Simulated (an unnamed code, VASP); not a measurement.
## One calculation of SiPtPb3, two programs

INCAR

```
SYSTEM = SiPtPb3
PREC = Accurate
ENCUT = 500
EDIFF = 1E-7
ISMEAR = 0
SIGMA = 0.1
LREAL = .FALSE.
LASPH = .TRUE.
NELM = 120
ALGO = Normal
ISIF = 3
LWAVE = .FALSE.
LCHARG = .FALSE.
GGA = PE
IBRION = 2
NSW = 100
EDIFFG = -0.01
GGA_COMPAT = .FALSE.
NELMIN = 4
```

KPOINTS

```
Automatic mesh
0
G
  8 8 8
  0 0 0
```

Contents of POSCAR:

```
SiPtPb3
1.0
    5.3972142369      0.0000000000      0.0000000000
    0.0000000000      5.3972142369      0.0000000000
    0.0000000000      0.0000000000      5.3972142369
Si Pt Pb
1 1 3
Direct
    0.0000000000      0.0000000000      0.0000000000
    0.5000000000      0.5000000000      0.5000000000
    0.0000000000      0.5000000000      0.5000000000
    0.5000000000      0.0000000000      0.5000000000
    0.5000000000      0.5000000000      0.0000000000
```

Input for the unnamed code:

```yaml
crystal:
  lattice:
    - [5.3972142369, 0.0, 0.0]
    - [0.0, 5.3972142369, 0.0]
    - [0.0, 0.0, 5.3972142369]
  atoms:
    - { symbol: Si, position: [0.0, 0.0, 0.0] }
    - { symbol: Pt, position: [0.5, 0.5, 0.5] }
    - { symbol: Pb, position: [0.0, 0.5, 0.5] }
    - { symbol: Pb, position: [0.5, 0.0, 0.5] }
    - { symbol: Pb, position: [0.5, 0.5, 0.0] }
basis:
  ecutwfc: 420
kpoints:
  mp_grid: { grid: [8, 8, 8] }
hamiltonian:
  xc: pbe
scf:
  occupations: { method: gaussian, width: 0.1 }
output:
  forces: true
  stress: true
  eigenvalues: true
relax:
  adjacent_minimum: "off"
  f_tol: 0.01
  max_steps: 80
  cell: { stress_tol: 0.05 }
```

Alike in both runs: task relaxation of cell and atoms; functional PBE; k mesh 8 × 8 × 8; occupations gaussian, width 0.1 eV; no spin polarisation.

```csv
,VASP,unnamed code
version,VASP 6.6.1,unnamed code
potentials or method,"VASP PAW PBE potentials, release 64 (Si, Pt, Pb_d)","scalar-relativistic, plane waves, PAW"
plane-wave cutoff (eV),500,420
valence electrons in the cell,56,64
```

```csv
,VASP,unnamed code,unnamed code less VASP
"gap on the k mesh at the Fermi level, each at its own relaxed structure (eV)",none,none,-
relaxed volume (Å³/atom),31.29,31.29,-0.001
relaxed length of the cell vector where the two differ most in proportion (Å),5.389,5.388,-0.0001
```

A gap of «none» marks a metal or a gap that the smearing closes. VASP's potentials hold 56 valence electrons a cell and the unnamed code's 64, so a difference there can come from the potentials and not from the codes.

Neither program's run includes spin-orbit coupling.

Time and hardware:

- unnamed code: 45 s of wall time on 1 thread of an Arm Neoverse V2, started by `dft run input.yaml --threads 1 --pin off --max-ram 2560MiB --backend cpu --events-out ev --progress --plain --runs-dir out`.

Each time is that of a single run on a host shared with other jobs, which can slow it. The unnamed code's time covers its whole relaxation, of 3 steps. The unnamed code was a development build. These times show the scale of the cost.
